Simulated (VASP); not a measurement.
B, 4 atoms in the cell. The structure is orthorhombic, space group Fmmm (No. 69). The conventional cell has a = 2.936 Å, b = 3.307 Å, c = 5.352 Å, α = 90.00°, β = 90.00°, γ = 90.00°. B (site symmetry mm2) has 9 B at 1.68 to 2.21 Å within 2.3 Å. 

| Property | Result |
| --- | --- |
| Program | VASP 6.6.1 |
| Task | single point |
| Functional | LDA |
| Potentials or basis | VASP PAW LDA potentials, release 64 (B) |
| Cutoff | 520 eV |
| k mesh | 8 × 8 × 4 |
| Occupations | gaussian, width 0.1 eV |
| Spin | no spin polarisation |
| Dipole correction | no |
| Further INCAR settings | ALGO = Normal; EDIFF = 1e-06; NBANDS = 14 |

Potentials or basis: VASP PAW LDA potentials, release 64 (B).

Launch:

```bash
$ cat potpaw_LDA.64/B/POTCAR > POTCAR
$ mpirun -np 1 vasp_std > vasp.out
```

Hardware: 1 thread of Intel(R) Xeon(R) 6975P-C (Granite Rapids) (shared host).

Q: How long does it take, and how much memory?

A: It took 8.8 s on 1 thread of Intel(R) Xeon(R) 6975P-C (Granite Rapids), with other jobs on the host, peak memory 0.13 GiB. Counts: scf iterations 11, k points 63.
